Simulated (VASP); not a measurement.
# CdF in VASP: notebook

CdF is run at these levels: PBE; tasks: single point.

Everything below comes from runs of VASP 6.6.1. Logs are shortened: lines on timing, memory, paths and dates and some standing lists are left out, and cuts for length are marked.

**1. The cell of the first run**

It takes space group Fm-3m (No. 225, cubic). Conventional cell: a = 5.062 Å, b = 5.062 Å, c = 5.062 Å, α = 90.00°, β = 90.00°, γ = 90.00°. Cd (site symmetry m-3m) has 6 F at 2.53 Å within 3.3 Å. F (site symmetry m-3m) has 6 Cd at 2.53 Å within 3.3 Å.

**2. Single point, PBE**

The input, INCAR:

```
ALGO = Normal
EDIFF = 1E-7
ENCUT = 520
GGA = PE
ISIF = 2
ISMEAR = -1
LASPH = T
LCHARG = T
LELF = T
LREAL = F
LVHAR = T
LWAVE = F
NBANDS = 16
NELM = 80
PREC = Accurate
SIGMA = 0.05
```

The input, KPOINTS:

```
k-points
0
Gamma
  9 9 9
```

The input, POSCAR:

```
CdF
1.0
    0.0000000000      2.5312012400      2.5312012400
    2.5312012400      0.0000000000      2.5312012400
    2.5312012400      2.5312012400      0.0000000000
Cd F
1 1
Direct
    0.0000000000      0.0000000000      0.0000000000
    0.5000000000      0.5000000000      0.5000000000
```

Potentials or basis: VASP PAW PBE potentials, release 64 (Cd, F).

The run is started by

```console
$ cat potpaw_PBE.64/Cd/POTCAR potpaw_PBE.64/F/POTCAR > POTCAR
$ mpirun -np 1 vasp_std > vasp.out
```

OUTCAR:

```text
EDIFF = 1E-7
   ENCUT = 520
   GGA = PE
   ISIF = 2
   ISMEAR = -1
   LASPH = T
   LREAL = F
   NELM = 80
   PREC = Accurate

 ion  position               nearest neighbor table
   1  0.000  0.000  0.000-   2 2.53   2 2.53   2 2.53   2 2.53   2 2.53   2 2.53
   2  0.500  0.500  0.500-   1 2.53   1 2.53   1 2.53   1 2.53   1 2.53   1 2.53

  LATTYP: Found a face centered cubic cell.
 ALAT       =     5.0624024800

  Lattice vectors:

 A1 = (   0.0000000000,   2.5312012400,   2.5312012400)
 A2 = (   2.5312012400,   0.0000000000,   2.5312012400)
 A3 = (   2.5312012400,   2.5312012400,   0.0000000000)

Analysis of symmetry for initial positions (statically):
=====================================================================
 Subroutine PRICEL returns:
 Original cell was already a primitive cell.

 Routine SETGRP: Setting up the symmetry group for a
 face centered cubic supercell.

 Subroutine GETGRP returns: Found 48 space group operations
 (whereof 48 operations were pure point group operations)
 out of a pool of 48 trial point group operations.

The static configuration has the point symmetry O_h .

Analysis of symmetry for dynamics (positions and initial velocities):
=====================================================================
 Subroutine PRICEL returns:
 Original cell was already a primitive cell.

 Routine SETGRP: Setting up the symmetry group for a
 face centered cubic supercell.

 Subroutine GETGRP returns: Found 48 space group operations
 (whereof 48 operations were pure point group operations)
 out of a pool of 48 trial point group operations.

The dynamic configuration has the point symmetry O_h .

 Subroutine INISYM returns: Found 48 space group operations
 (whereof 48 operations are pure point group operations),
 and found     1 'primitive' translations

----------------------------------------------------------------------------------------

                                     Primitive cell

  volume of cell :      32.4347

  direct lattice vectors                    reciprocal lattice vectors
     0.000000000  2.531201240  2.531201240    -0.197534669  0.197534669  0.197534669
     2.531201240  0.000000000  2.531201240     0.197534669 -0.197534669  0.197534669
     2.531201240  2.531201240  0.000000000     0.197534669  0.197534669 -0.197534669

  length of vectors
     3.579659123  3.579659123  3.579659123     0.342140084  0.342140084  0.342140084

  position of ions in fractional coordinates (direct lattice)
     0.000000000  0.000000000  0.000000000
     0.500000000  0.500000000  0.500000000

  ion indices of the primitive-cell ions
   primitive index   ion index
                 1           1
                 2           2

----------------------------------------------------------------------------------------

 KPOINTS: k-points

Automatic generation of k-mesh.
 Grid dimensions read from file:
 generate k-points for:    9    9    9

 Generating k-lattice:

  Cartesian coordinates                     Fractional coordinates (reciprocal lattice)
    -0.021948297  0.021948297  0.021948297     0.111111111  0.000000000  0.000000000
     0.021948297 -0.021948297  0.021948297     0.000000000  0.111111111  0.000000000
     0.021948297  0.021948297 -0.021948297     0.000000000  0.000000000  0.111111111

  Length of vectors
     0.038015565  0.038015565  0.038015565

  Shift w.r.t. Gamma in fractional coordinates (k-lattice)
     0.000000000  0.000000000  0.000000000

 Subroutine IBZKPT returns following result:
 ===========================================

 Found     35 irreducible k-points:

 Following reciprocal coordinates:
            Coordinates               Weight
  0.000000  0.000000  0.000000      1.000000
  0.111111  0.000000  0.000000      8.000000
  0.222222  0.000000  0.000000      8.000000
  0.333333  0.000000  0.000000      8.000000
  0.444444  0.000000  0.000000      8.000000
  0.111111  0.111111  0.000000      6.000000
[... 16 lines left out ...]
 -0.333333  0.333333  0.000000     12.000000
  0.444444  0.444444  0.000000      6.000000
 [... further k-points ...]
   k-points           NKPTS =     35   k-points in BZ     NKDIM =     35   number of bands    NBANDS=     16
   number of dos      NEDOS =    301   number of ions     NIONS =      2
   total plane-waves  NPLWV =  21952
   dimension x,y,z NGX =    28 NGY =   28 NGZ =   28
   dimension x,y,z NGXF=    56 NGYF=   56 NGZF=   56
   ions per type =               1   1
   NGX,Y,Z   is equivalent  to a cutoff of  13.00, 13.00, 13.00 a.u.
   NGXF,Y,Z  is equivalent  to a cutoff of  26.01, 26.01, 26.01 a.u.
 SYSTEM =  unknown system
   PREC   = accura    normal or accurate (medium, high low for compatibility)
   ISTART =      0    job   : 0-new  1-cont  2-samecut
   ICHARG =      2    charge: 1-file 2-atom 10-const
   ISPIN  =      1    spin polarized calculation?
   LNONCOLLINEAR =      F non collinear calculations
   LSORBIT =      F    spin-orbit coupling
   LASPH  =      T    aspherical Exc in radial PAW
   ENCUT  =  520.0 eV  38.22 Ry    6.18 a.u.   6.66  6.66  6.66*2*pi/ulx,y,z
   NELM   =     80;   NELMIN=  2; NELMDL= -5     # of ELM steps
   EDIFF  = 0.1E-06   stopping-criterion for ELM
   LREAL  =      F    real-space projection
   EDIFFG = 0.1E-05   stopping-criterion for IOM
   NSW    =      0    number of steps for IOM
   IBRION =     -1    ionic relax: 0-MD 1-quasi-New 2-CG
   NFREE  =      0    steps in history (QN), initial steepest desc. (CG)
   ISIF   =      2    stress and relaxation
   ISYM   =      2    0-nonsym 1-usesym 2-fastsym
   POTIM  = 0.5000    time-step for ionic-motion
   TEBEG  =    0.0;   TEEND  =   0.0 temperature during run
   PSTRESS=    0.0 pullay stress
   NELECT =      19.0000    total number of electrons
   NUPDOWN=      -1.0000    fix difference up-down
   EMIN   =  10.00;   EMAX   =-10.00  energy-range for DOS
   EFERMI =   0.00;   METHOD = LEGACY
   ISMEAR =    -1;   SIGMA  =   0.05  broadening in eV -4-tet -1-fermi 0-gaus
   EFERMI_NEDOS =   21; number of points for ismear=-14 and -15
   IALGO  =     38    algorithm
   IMIX   =      4    mixing-type and parameters
     AMIX     =   0.40;   BMIX     =  1.00
     AMIX_MAG =   1.60;   BMIX_MAG =  1.00
  volume/ion in A,a.u.               =      16.22       109.44
  Fermi-wavevector in a.u.,A,eV,Ry     =   1.369796  2.588540 25.529186  1.876342
  Thomas-Fermi vector in A             =   2.495640
   LORBIT       =      0    0 simple, 1 ext, 2 COOP (PROOUT), +10 PAW based schemes
   GGA     = PE    functional components
   LHFCALC =     F    Hartree Fock is set to
   AEXX    =    0.0000 exact exchange contribution
   IVDW    =     0    specifies the selected vdW correction
   LEPSILON=     F    determine dielectric tensor
   LRPA    =     F    only Hartree local field effects (RPA)
 non-spin polarized calculation
  energy-cutoff  :      520.00
  volume of cell :       32.43
 maximum number of plane-waves:       895
   NGX = 13   NGY = 13   NGZ = 13

 number of electron      18.9999990 magnetization

 Free energy of the ion-electron system (eV)
  ---------------------------------------------------
  ext. energy  EPLUGINS =         0.00000000
  ---------------------------------------------------
  free energy    TOTEN  =        -5.05193552 eV

  energy without entropy =       -5.05033222  energy(sigma->0) =       -5.05113387

 E-fermi :   2.9091     XC(G=0): -10.4500

 val. band max:        2.7951669427   @ k =   0.4444   0.4444   0.0000
 cond. band min:       2.9142885970   @ k =   0.4444   0.0000   0.0000
 fundamental gap:      0.1191216543
 Fermi energy:         2.9091344372

 k-point     1 :       0.0000    0.0000    0.0000
  band No.  band energies     occupation
      1     -21.7699      2.00000
      2      -6.2750      2.00000
      3      -6.2750      2.00000
      4      -6.2750      2.00000
      5      -6.0875      2.00000
      6      -6.0875      2.00000
[... 8 lines left out ...]
     15      15.7569      0.00000
     16      15.7569      0.00000

 k-point     2 :       0.1111    0.0000    0.0000
  band No.  band energies     occupation
      1     -21.7530      2.00000
      2      -6.3031      2.00000
      3      -6.2667      2.00000
      4      -6.2667      2.00000
      5      -6.1412      2.00000
      6      -6.1412      2.00000
[... 8 lines left out ...]
     15      16.5858      0.00000
     16      16.5858      0.00000

 k-point     3 :       0.2222    0.0000    0.0000
  band No.  band energies     occupation
      1     -21.7098      2.00000
      2      -6.4133      2.00000
      3      -6.3824      2.00000
      4      -6.3824      2.00000
      5      -6.1223      2.00000
      6      -6.1223      2.00000
[... 8 lines left out ...]
     15      17.4669      0.00000
     16      17.4669      0.00000

 k-point     4 :       0.3333    0.0000    0.0000
  band No.  band energies     occupation
      1     -21.6603      2.00000
      2      -6.6006      2.00000
      3      -6.5565      2.00000
      4      -6.5565      2.00000
      5      -6.0337      2.00000
      6      -6.0337      2.00000
[... 8 lines left out ...]
     15      18.2058      0.00000
     16      18.2058      0.00000

 k-point     5 :       0.4444    0.0000    0.0000
  band No.  band energies     occupation
      1     -21.6278      2.00000
      2      -6.7483      2.00000
      3      -6.6636      2.00000
      4      -6.6636      2.00000
      5      -5.9714      2.00000
      6      -5.9714      2.00000
[... 8 lines left out ...]
     15      18.6332      0.00000
     16      18.6725      0.00000

 k-point     6 :       0.1111    0.1111    0.0000
  band No.  band energies     occupation
      1     -21.7480      2.00000
      2      -6.3048      2.00000
      3      -6.2588      2.00000
      4      -6.2486      2.00000
      5      -6.2486      2.00000
      6      -6.0697      2.00000
[... 8 lines left out ...]
     15      17.6808      0.00000
     16      18.0560      0.00000

 k-point     7 :       0.2222    0.1111    0.0000
  band No.  band energies     occupation
      1     -21.7153      2.00000
      2      -6.4279      2.00000
      3      -6.3553      2.00000
      4      -6.2634      2.00000
      5      -6.1957      2.00000
      6      -6.0611      2.00000
[... 8 lines left out ...]
     15      17.7317      0.00000
     16      19.0937      0.00000

 k-point     8 :       0.3333    0.1111    0.0000
  band No.  band energies     occupation
      1     -21.6698      2.00000
      2      -6.5779      2.00000
      3      -6.4749      2.00000
      4      -6.4043      2.00000
      5      -6.1165      2.00000
      6      -6.0015      2.00000
[... 8 lines left out ...]
     15      17.8420      0.00000
     16      19.4052      0.00000

 k-point     9 :       0.4444    0.1111    0.0000
  band No.  band energies     occupation
      1     -21.6333      2.00000
      2      -6.6580      2.00000
      3      -6.6172      2.00000
      4      -6.5573      2.00000
      5      -6.0304      2.00000
      6      -5.9554      2.00000
[... 8 lines left out ...]
     15      17.7824      0.00000
     16      19.2824      0.00000
[... 172 lines left out ...]
 k-point    19 :      -0.2222    0.2222    0.0000
  band No.  band energies     occupation
      1     -21.6511      2.00000
      2      -6.5814      2.00000
      3      -6.5643      2.00000
      4      -6.3763      2.00000
      5      -6.0998      2.00000
      6      -5.9666      2.00000
[... 8 lines left out ...]
     15      17.3125      0.00000
     16      17.6122      0.00000

 k-point    20 :       0.3333    0.3333    0.0000
  band No.  band energies     occupation
      1     -21.6532      2.00000
      2      -6.4644      2.00000
      3      -6.4191      2.00000
      4      -6.0224      2.00000
      5      -6.0224      2.00000
      6      -5.9722      2.00000
[... 8 lines left out ...]
     15      18.8114      0.00000
     16      22.6661      0.00000

 k-point    21 :       0.4444    0.3333    0.0000
  band No.  band energies     occupation
      1     -21.6347      2.00000
      2      -6.4885      2.00000
      3      -6.2932      2.00000
      4      -6.0866      2.00000
      5      -5.9938      2.00000
      6      -5.9104      2.00000
[... 8 lines left out ...]
     15      18.7829      0.00000
     16      22.1870      0.00000

 k-point    22 :      -0.4444    0.3333    0.0000
  band No.  band energies     occupation
      1     -21.6205      2.00000
      2      -6.5111      2.00000
      3      -6.2523      2.00000
      4      -6.1982      2.00000
      5      -6.0485      2.00000
      6      -5.9183      2.00000
[... 8 lines left out ...]
     15      19.7962      0.00000
     16      20.8909      0.00000

 k-point    23 :      -0.3333    0.3333    0.0000
  band No.  band energies     occupation
      1     -21.6166      2.00000
      2      -6.5690      2.00000
      3      -6.4340      2.00000
      4      -6.2417      2.00000
      5      -6.0397      2.00000
      6      -5.9688      2.00000
[... 8 lines left out ...]
     15      19.4630      0.00000
     16      20.6194      0.00000

 k-point    24 :       0.4444    0.4444    0.0000
  band No.  band energies     occupation
      1     -21.6306      2.00000
      2      -6.5193      2.00000
      3      -6.1061      2.00000
      4      -5.9380      2.00000
      5      -5.8985      2.00000
      6      -5.8985      2.00000
[... 8 lines left out ...]
     15      18.0955      0.00000
     16      23.7633      0.00000

 [... further k-points ...]
[... 5 lines left out ...]
  --------------------------------------------------------------------------------------
  -------------------------------------------------------------------------------------
  Total        0.9244958      0.9244958      0.9244958     -0.0000000      0.0000000      0.0000000
  in kB       45.6673201     45.6673201     45.6673201     -0.0000000      0.0000000      0.0000000
  external PRESSURE =      45.6673201 kB  Pullay stress =       0.0000000 kB

 VOLUME and BASIS-vectors are now :
 -----------------------------------------------------------------------------
  energy-cutoff  :      520.00
  volume of cell :       32.43
      direct lattice vectors                 reciprocal lattice vectors
     0.000000000  2.531201240  2.531201240    -0.197534669  0.197534669  0.197534669
     2.531201240  0.000000000  2.531201240     0.197534669 -0.197534669  0.197534669
     2.531201240  2.531201240  0.000000000     0.197534669  0.197534669 -0.197534669

 POSITION                                       TOTAL-FORCE (eV/Angst)
 -----------------------------------------------------------------------------------
      0.00000      0.00000      0.00000        -0.000000      0.000000      0.000000
      2.53120      2.53120      2.53120         0.000000     -0.000000     -0.000000
 -----------------------------------------------------------------------------------
    total drift:                                0.000000      0.000000      0.000000

  FREE ENERGIE OF THE ION-ELECTRON SYSTEM (eV)
  ---------------------------------------------------
  free  energy   TOTEN  =        -5.0519355243 eV

  energy  without entropy=       -5.0503322186  energy(sigma->0) =       -5.05113387
```

Wall time 18 s (1 thread of Intel Xeon Platinum 8488C (Sapphire Rapids), shared host); peak memory 0.16 GiB.

Results:

| Item | Value |
| --- | --- |
| Free energy | -5.0519 eV |
| Pressure | 4.6 GPa |

Caveat: an odd number of electrons without spin polarisation forces a metal; a magnetic or distorted state may lie lower.

(Part 1 of 3 ends here.)
